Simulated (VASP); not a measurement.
A run of VASP 6.6.1:

Contents of INCAR:

```
SYSTEM = CsBr
PREC = Accurate
ENCUT = 500
EDIFF = 1E-6
ISMEAR = 0
SIGMA = 0.01
LREAL = .False.
LASPH = .True.
NELM = 120
ALGO = Normal
ISIF = 2
LWAVE = .False.
LCHARG = .False.
GGA = PS
NBANDS = 15
GGA_COMPAT = .False.
```

File KPOINTS:

```
Automatic mesh
0
Gamma
  4 4 4
  0 0 0
```

POSCAR

```
CsBr
1.0
    4.3931500000      0.0000000000      0.0000000000
    0.0000000000      4.3931500000      0.0000000000
    0.0000000000      0.0000000000      4.2860000000
Cs Br
1 1
Direct
    0.0000000000      0.0000000000      0.0000000000
    0.5000000000      0.5000000000      0.5000000000
```

Potentials or basis: VASP PAW PBE potentials, release 64 (Cs_sv, Br).

Run with:

```bash
$ cat potpaw_PBE.64/Cs_sv/POTCAR potpaw_PBE.64/Br/POTCAR > POTCAR
$ mpirun -np 1 vasp_std > vasp.out
```

Hardware: 1 thread of Intel(R) Xeon(R) 6975P-C (Granite Rapids), on a shared host.

**Question.** Estimate the wall time of this run.

**Answer.** It took 6.3 s on 1 thread of Intel(R) Xeon(R) 6975P-C (Granite Rapids), with other jobs on the host, peak memory 0.18 GiB. Counts: scf iterations 12, k points 18.
